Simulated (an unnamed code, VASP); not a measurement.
# One calculation of Sc2B2Sb, two programs

```
CELL_PARAMETERS angstrom
4.35960 0.00000 0.00000
-2.17980 3.77552 0.00000
0.00000 0.00000 6.02794
ATOMIC_POSITIONS crystal
Sc 0.33333 0.66667 0.50000
Sc 0.66667 0.33333 0.50000
B 0.00000 0.00000 0.63389
B 0.00000 0.00000 0.36611
Sb 0.00000 0.00000 0.00000
```

Alike in both runs: functional PBE; k mesh 12 × 12 × 6; occupations gaussian, width 0.1 eV; no spin polarisation.

The unnamed code relaxed the structure, and its values are those at the end. VASP's run is a single point on that final structure, the one shown.

|  | VASP | unnamed code |
| --- | --- | --- |
| version | VASP 6.6.1 | unnamed code |
| potentials or method | VASP PAW PBE potentials, release 64 (Sc_sv, B, Sb) | scalar-relativistic, plane waves, PAW |
| plane-wave cutoff (eV) | 520 | 420 |
| valence electrons in the cell | 33 | 43 |

|  | VASP | unnamed code | unnamed code less VASP |
| --- | --- | --- | --- |
| gap on the k mesh at the Fermi level (eV) | none | none | - |
| pressure (GPa) | 0.3 | 0.0 | -0.27 |
| rms of the force components (eV/Å) | 0.012 | 0.000 | -0.0116 |

A gap of «none» marks a metal or a gap that the smearing closes. The functional is the same, so the differences come from potentials, cutoffs and numerics. VASP's potentials hold 33 valence electrons a cell and the unnamed code's 43, so a difference there can come from the potentials and not from the codes.

Spin-orbit coupling is off throughout.

Cost of the runs:

- unnamed code: 97 s of wall time on 1 thread of an Arm Neoverse V2, started by `dft run input.yaml --threads 1 --pin off --max-ram 2560MiB --backend cpu --events-out ev --progress --plain --runs-dir out`.

Each run was timed once on a host shared with other jobs, which can slow it. The unnamed code's time covers its whole relaxation, of 7 steps. The unnamed code was a development build. These times show the scale of the cost.
